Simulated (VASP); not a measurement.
# Ti (Fm-3m) in VASP: relaxation of cell and atoms with PBEsol

Aim: the relaxation of cell and atoms of Ti with PBEsol.

Program: VASP 6.6.1. These are calculated values, not measurements. Logs are shortened: lines on timing, memory, paths and dates and some standing lists are left out, and cuts for length are marked.

## (1) The cell of the first run

Symmetry: Fm-3m, No. 225, cubic system. The conventional cell has a = 4.060 Å, b = 4.060 Å, c = 4.060 Å, α = 90.00°, β = 90.00°, γ = 90.00°. Within 3.8 Å of Ti (site symmetry m-3m) lie 12 Ti at 2.87 Å.

This isn't the form of Ti at room conditions, which is hcp.

## (2) Relaxation of cell and atoms, PBEsol, target pressure 8 GPa, at which the enthalpy is minimised

INCAR

```
PREC = Accurate ; ENCUT = 500
EDIFF = 1E-7 ; ISMEAR = -1
SIGMA = 0.1 ; LREAL = F
LASPH = T ; NELM = 120
ALGO = Normal ; ISIF = 3
LWAVE = F ; LCHARG = F
GGA = PS ; IBRION = 2
NSW = 50 ; EDIFFG = -0.005
PSTRESS = 80.0 ; GGA_COMPAT = F
NELMIN = 4
```

KPOINTS

```
regular mesh
0
Gamma
  12 12 12
```

POSCAR

```
Ti
1.0
    0.0000000000      2.0300000000      2.0300000000
    2.0300000000      0.0000000000      2.0300000000
    2.0300000000      2.0300000000      0.0000000000
Ti
1
Direct
    0.0000000000      0.0000000000      0.0000000000
```

Potentials or basis: VASP PAW PBE potentials, release 64 (Ti_sv).

Run with:

```
$ cat potpaw_PBE.64/Ti_sv/POTCAR > POTCAR
$ mpirun -np 1 vasp_std > vasp.out
```

OUTCAR:

```text
PREC = Accurate
   ENCUT = 500
   EDIFF = 1E-7
   ISMEAR = -1
   LREAL = F
   LASPH = T
   NELM = 120
   ISIF = 3
   GGA = PS
   IBRION = 2
   NSW = 50
   EDIFFG = -0.005
   PSTRESS = 80.0
   NELMIN = 4

 ion  position               nearest neighbor table
   1  0.000  0.000  0.000-

  LATTYP: Found a face centered cubic cell.
 ALAT       =     4.0600000000

  Lattice vectors:

 A1 = (   0.0000000000,   2.0300000000,   2.0300000000)
 A2 = (   2.0300000000,   0.0000000000,   2.0300000000)
 A3 = (   2.0300000000,   2.0300000000,   0.0000000000)

Analysis of symmetry for initial positions (statically):
=====================================================================
 Subroutine PRICEL returns:
 Original cell was already a primitive cell.

 Routine SETGRP: Setting up the symmetry group for a
 face centered cubic supercell.

 Subroutine GETGRP returns: Found 48 space group operations
 (whereof 48 operations were pure point group operations)
 out of a pool of 48 trial point group operations.

The static configuration has the point symmetry O_h .

Analysis of symmetry for dynamics (positions and initial velocities):
=====================================================================
 Subroutine PRICEL returns:
 Original cell was already a primitive cell.

 Routine SETGRP: Setting up the symmetry group for a
 face centered cubic supercell.

 Subroutine GETGRP returns: Found 48 space group operations
 (whereof 48 operations were pure point group operations)
 out of a pool of 48 trial point group operations.

The dynamic configuration has the point symmetry O_h .

 Subroutine INISYM returns: Found 48 space group operations
 (whereof 48 operations are pure point group operations),
 and found     1 'primitive' translations

----------------------------------------------------------------------------------------

                                     Primitive cell

  volume of cell :      16.7309

  direct lattice vectors                    reciprocal lattice vectors
     0.000000000  2.030000000  2.030000000    -0.246305419  0.246305419  0.246305419
     2.030000000  0.000000000  2.030000000     0.246305419 -0.246305419  0.246305419
     2.030000000  2.030000000  0.000000000     0.246305419  0.246305419 -0.246305419

  length of vectors
     2.870853532  2.870853532  2.870853532     0.426613499  0.426613499  0.426613499

  position of ions in fractional coordinates (direct lattice)
     0.000000000  0.000000000  0.000000000

  ion indices of the primitive-cell ions
   primitive index   ion index
                 1           1

----------------------------------------------------------------------------------------

 KPOINTS: regular mesh

Automatic generation of k-mesh.
 Grid dimensions read from file:
 generate k-points for:   12   12   12

 Generating k-lattice:

  Cartesian coordinates                     Fractional coordinates (reciprocal lattice)
    -0.020525452  0.020525452  0.020525452     0.083333333  0.000000000  0.000000000
     0.020525452 -0.020525452  0.020525452     0.000000000  0.083333333  0.000000000
     0.020525452  0.020525452 -0.020525452     0.000000000  0.000000000  0.083333333

  Length of vectors
     0.035551125  0.035551125  0.035551125

  Shift w.r.t. Gamma in fractional coordinates (k-lattice)
     0.000000000  0.000000000  0.000000000

 Subroutine IBZKPT returns following result:
 ===========================================

 Found     72 irreducible k-points:

 Following reciprocal coordinates:
            Coordinates               Weight
  0.000000  0.000000  0.000000      1.000000
  0.083333  0.000000  0.000000      8.000000
  0.166667  0.000000  0.000000      8.000000
  0.250000  0.000000  0.000000      8.000000
  0.333333  0.000000  0.000000      8.000000
  0.416667  0.000000  0.000000      8.000000
[... 16 lines left out ...]
  0.500000  0.166667  0.000000     24.000000
 -0.416667  0.166667  0.000000     24.000000
 [... further k-points ...]
   k-points           NKPTS =     72   k-points in BZ     NKDIM =     72   number of bands    NBANDS=     10
   number of dos      NEDOS =    301   number of ions     NIONS =      1
   total plane-waves  NPLWV =  13824
   dimension x,y,z NGX =    24 NGY =   24 NGZ =   24
   dimension x,y,z NGXF=    48 NGYF=   48 NGZF=   48
   ions per type =               1
   NGX,Y,Z   is equivalent  to a cutoff of  13.90, 13.90, 13.90 a.u.
   NGXF,Y,Z  is equivalent  to a cutoff of  27.80, 27.80, 27.80 a.u.
 SYSTEM =  unknown system
   PREC   = accura    normal or accurate (medium, high low for compatibility)
   ISTART =      0    job   : 0-new  1-cont  2-samecut
   ICHARG =      2    charge: 1-file 2-atom 10-const
   ISPIN  =      1    spin polarized calculation?
   LNONCOLLINEAR =      F non collinear calculations
   LSORBIT =      F    spin-orbit coupling
   LASPH  =      T    aspherical Exc in radial PAW
   ENCUT  =  500.0 eV  36.75 Ry    6.06 a.u.   5.23  5.23  5.23*2*pi/ulx,y,z
   NELM   =    120;   NELMIN=  4; NELMDL= -5     # of ELM steps
   EDIFF  = 0.1E-06   stopping-criterion for ELM
   LREAL  =      F    real-space projection
   EDIFFG = -.5E-02   stopping-criterion for IOM
   NSW    =     50    number of steps for IOM
   IBRION =      2    ionic relax: 0-MD 1-quasi-New 2-CG
   NFREE  =      1    steps in history (QN), initial steepest desc. (CG)
   ISIF   =      3    stress and relaxation
   ISYM   =      2    0-nonsym 1-usesym 2-fastsym
   POTIM  = 0.5000    time-step for ionic-motion
   TEBEG  =    0.0;   TEEND  =   0.0 temperature during run
   PSTRESS=   80.0 pullay stress
   NELECT =      12.0000    total number of electrons
   NUPDOWN=      -1.0000    fix difference up-down
   EMIN   =  10.00;   EMAX   =-10.00  energy-range for DOS
   EFERMI =   0.00;   METHOD = LEGACY
   ISMEAR =    -1;   SIGMA  =   0.10  broadening in eV -4-tet -1-fermi 0-gaus
   EFERMI_NEDOS =   21; number of points for ismear=-14 and -15
   IALGO  =     38    algorithm
   IMIX   =      4    mixing-type and parameters
     AMIX     =   0.40;   BMIX     =  1.00
     AMIX_MAG =   1.60;   BMIX_MAG =  1.00
  volume/ion in A,a.u.               =      16.73       112.91
  Fermi-wavevector in a.u.,A,eV,Ry     =   1.465421  2.769245 29.217967  2.147460
  Thomas-Fermi vector in A             =   2.581280
   LORBIT       =      0    0 simple, 1 ext, 2 COOP (PROOUT), +10 PAW based schemes
   GGA     = PS    functional components
   LHFCALC =     F    Hartree Fock is set to
   AEXX    =    0.0000 exact exchange contribution
   IVDW    =     0    specifies the selected vdW correction
   LEPSILON=     F    determine dielectric tensor
   LRPA    =     F    only Hartree local field effects (RPA)
 conjugate gradient relaxation of ions
 non-spin polarized calculation
  energy-cutoff  :      500.00
  volume of cell :       16.73
 maximum number of plane-waves:       444
 NGX is ok and might be reduce to    24

--------------------------------------- Ionic step        1  -------------------------------------------

 number of electron      12.0000002 magnetization

 Free energy of the ion-electron system (eV)
  ---------------------------------------------------
  ext. energy  EPLUGINS =         0.00000000
  ---------------------------------------------------
  free energy    TOTEN  =        -8.31045834 eV

  energy without entropy =       -8.25565846  energy(sigma->0) =       -8.28305840

------------------------ aborting loop because EDIFF is reached ----------------------------------------

  FORCE on cell =-STRESS in cart. coord.  units (eV):
  Direction    XX          YY          ZZ          XY          YZ          ZX
  --------------------------------------------------------------------------------------
  -------------------------------------------------------------------------------------
  Total       -0.0430153     -0.0430153     -0.0430153      0.0000000      0.0000000      0.0000000
  in kB       -4.1192271     -4.1192271     -4.1192271      0.0000000      0.0000000      0.0000000
  external PRESSURE =     -84.1192271 kB  Pullay stress =      80.0000000 kB
[... 170 lines left out ...]
  enthalpy is  TOTEN    =        -7.5048357220 eV   P V=        0.7816667567

--------------------------------------- Ionic step        6  -------------------------------------------

 number of electron      11.9999998 magnetization

 Free energy of the ion-electron system (eV)
  ---------------------------------------------------
  ext. energy  EPLUGINS =         0.00000000
  ---------------------------------------------------
  free energy    TOTEN  =        -8.28607732 eV

  energy without entropy =       -8.23573999  energy(sigma->0) =       -8.26090866

 E-fermi :   9.2491     XC(G=0): -12.1436

 val. band max:        9.2340352568   @ k =   0.2500   0.0833   0.0000
 cond. band min:       9.2507861923   @ k =   0.5000   0.3333   0.1667
 fundamental gap:      0.0167509354
 Fermi energy:         9.2490796556

 k-point     1 :       0.0000    0.0000    0.0000
  band No.  band energies     occupation
      1     -47.0613      2.00000
      2     -22.8702      2.00000
      3     -22.8702      2.00000
      4     -22.8702      2.00000
      5       2.9151      2.00000
      6      10.1822      0.00018
      7      10.1822      0.00018
      8      10.1822      0.00018
      9      12.0572      0.00000
     10      12.0572      0.00000
[... 287 lines left out ...]
 k-point    24 :      -0.4167    0.1667    0.0000
  band No.  band energies     occupation
      1     -46.8530      2.00000
      2     -23.7284      2.00000
      3     -23.1620      2.00000
      4     -23.0227      2.00000
      5       7.1087      2.00000
      6       8.8463      1.96500
      7       9.8214      0.00652
      8      10.6077      0.00000
      9      13.0532      0.00000
     10      14.8110      0.00000

 [... further k-points ...]
[... 5 lines left out ...]
  --------------------------------------------------------------------------------------
  -------------------------------------------------------------------------------------
  Total        0.7805792      0.7805792      0.7805792      0.0000000      0.0000000     -0.0000000
  in kB       79.9323638     79.9323638     79.9323638      0.0000000      0.0000000     -0.0000000
  external PRESSURE =      -0.0676362 kB  Pullay stress =      80.0000000 kB
[... 16 lines left out ...]
  FREE ENERGIE OF THE ION-ELECTRON SYSTEM (eV)
  ---------------------------------------------------
  free  energy   TOTEN  =        -8.2860773238 eV

  energy  without entropy=       -8.2357399921  energy(sigma->0) =       -8.26090866

  enthalpy is  TOTEN    =        -7.5048376184 eV   P V=        0.7812397054

 reached required accuracy - stopping structural energy minimisation
```

It took 44 s on 1 thread of Intel Xeon 8481C, shared host; peak memory 0.15 GiB.

Results:

```
Free energy                                                : -8.2861 eV
Relaxed volume                                             : 15.65 Å³/atom
Relaxed cell                                               : a = 2.807 Å, b = 2.807 Å, c = 2.807 Å, α = 60.00°, β = 60.00°, γ = 60.00°
Space group after relaxing (to 0.1 Å)                      : Fm-3m (No. 225)
Energy change on relaxing (the run minimises the enthalpy) : +24.4 meV/atom
Ionic steps                                                : 6
Pressure after relaxing                                    : 8.0 GPa
Band gap on the k mesh                                     : zero (bands 6 and 7 overlap by 1.35 eV)
```

Step by step:
```csv
step,energy change (eV),largest force (eV/Å),pressure (GPa),volume (Å³)
1,0.0000,0.0000,-0.41,16.73
2,0.0993,0.0000,17.58,14.69
3,0.0239,0.0000,7.92,15.66
4,0.0249,0.0000,8.10,15.64
5,0.0240,0.0000,7.94,15.65
6,0.0244,0.0000,7.99,15.65
```

Final structure:
```yaml
crystal:
  lattice:
    - [0.00000, 1.98514, 1.98514]
    - [1.98514, 0.00000, 1.98514]
    - [1.98514, 1.98514, 0.00000]
  atoms:
    - { symbol: Ti, position: [0.00000, 0.00000, 0.00000] }
```

Levels at points of the mesh, in eV from the Fermi level:
```tsv
k point	band 2	band 3	band 4	band 5	band 6	band 7	band 8	band 9	band 10
(0.00, 0.00, 0.00)	-32.12	-32.12	-32.12	-6.33	0.93	0.93	0.93	2.81	2.81
(0.50, 0.00, 0.00)	-33.07	-32.24	-32.24	-2.85	0.78	0.78	0.94	4.07	4.07
(0.50, 0.50, 0.00)	-33.00	-32.45	-32.45	-2.98	-2.02	3.36	4.05	4.40	4.40
```

Caveat: the cell is relaxed towards a set pressure, so the run minimises the enthalpy, not the energy; the PAW data sets were made with another functional, which shifts forces and pressure a little.
